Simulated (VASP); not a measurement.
# Hf3SnS8: relaxation of cell and atoms with PBE

Hf3SnS8:

```xyz
12
Lattice="3.6676 0.0000 0.0000 -1.8338 3.1762 0.0000 0.0000 0.0000 26.7588" Properties=species:S:1:pos:R:3 pbc="T T T"
Hf    0.0000    2.1175    8.3714
Hf    1.8338    1.0587    1.7080
Hf    1.8338    1.0587   15.0318
Sn    0.0000    2.1175   21.7176
S     1.8338    1.0587    9.8098
S     1.8338    1.0587   23.2074
S     0.0000    2.1175    3.1464
S     0.0000    2.1175   16.4702
S     0.0000    0.0000    0.2690
S     0.0000    0.0000   13.5928
S     0.0000    0.0000    6.9323
S     0.0000    0.0000   20.2272
```

- Program: VASP 6.6.1
- Task: relaxation of cell and atoms
- Functional: PBE
- Potentials or basis: VASP PAW PBE potentials, release 64 (Hf_pv, Sn_d, S)
- Cutoff: 520 eV
- k mesh: 12 × 12 × 1
- Occupations: gaussian, width 0.02 eV
- Spin: no spin polarisation
- Dipole correction: no
- Second try: timeout
- Further INCAR settings: ALGO = Normal; EDIFF = 1e-07; IBRION = 2; EDIFFG = -0.01; NSW = 100; ISIF = 3

* Relaxed volume: 25.85 Å³/atom
* Relaxed cell: a = 3.657 Å, b = 3.657 Å, c = 26.789 Å, α = 90.00°, β = 90.00°, γ = 120.00°
* Space group after relaxing (to 0.1 Å): P3m1 (No. 156)
* Energy gained by relaxing: 0.3 meV/atom
* Ionic steps: 8
* Pressure after relaxing: 0.0 GPa
* Largest force after relaxing: 0.010 eV/Å
* Band gap on the k mesh: 1.22 eV (least direct gap 1.80 eV)

Forces in eV/Å, atoms in the order of the input:
```
Hf   0.000  0.000  0.000
Hf   0.000  0.000  0.000
Hf   0.000  0.000  0.000
Sn   0.000  0.000  0.000
S    0.000  0.000 -0.007
S    0.000  0.000 -0.009
S    0.000  0.000 -0.007
S    0.000  0.000 -0.007
S    0.000  0.000  0.007
S    0.000  0.000  0.007
S    0.000  0.000  0.007
S    0.000  0.000  0.010
```

The path:
```csv
step,energy change (eV),largest force (eV/Å),pressure (GPa),volume (Å³)
1,0.0000,0.0677,-0.44,311.72
2,0.0004,0.0862,0.54,308.48
3,-0.0028,0.0334,0.03,310.14
4,-0.0028,0.0324,0.02,310.17
5,-0.0031,0.0072,0.01,310.18
6,-0.0032,0.0102,0.00,310.19
7,-0.0032,0.0110,0.00,310.19
8,-0.0033,0.0098,0.02,310.22
```

Final structure:
```xyz
12
Lattice="3.6567 0.0000 0.0000 -1.8284 3.1668 0.0000 0.0000 0.0000 26.7895" Properties=species:S:1:pos:R:3 pbc="T T T"
Hf    0.0000    2.1112    8.3808
Hf    1.8284    1.0556    1.7098
Hf    1.8284    1.0556   15.0489
Sn    0.0000    2.1112   21.7424
S     1.8284    1.0556    9.8193
S     1.8284    1.0556   23.2358
S     0.0000    2.1112    3.1483
S     0.0000    2.1112   16.4875
S     1.8284    3.1668    0.2710
S     1.8284    3.1668   13.6102
S     1.8284    3.1668    6.9420
S     1.8284    3.1668   20.2489
```

Levels at points of the mesh, in eV from the valence-band top:
| k point | band 43 | band 44 | band 45 | band 46 | band 47 | band 48 | band 49 | band 50 |
| --- | --- | --- | --- | --- | --- | --- | --- | --- |
| (0.00, 0.00, 0.00) | -0.01 | -0.01 | 0.00 | 0.00 | 2.09 | 2.09 | 2.09 | 2.09 |
| (0.50, 0.00, 0.00) | -1.05 | -1.03 | -0.84 | -0.58 | 1.22 | 1.34 | 1.34 | 1.37 |

It took 5.1 min on 8 MPI ranks on Intel(R) Xeon(R) Platinum 8488C (Sapphire Rapids), on a shared host, peak memory 0.61 GiB a rank.

Caveat: spin-orbit coupling is left out, which moves the levels of the heavy elements; this functional lacks dispersion, which binds layers or chains, so the pressure and a relaxed spacing across them are unreliable. A k mesh can miss the band edges.
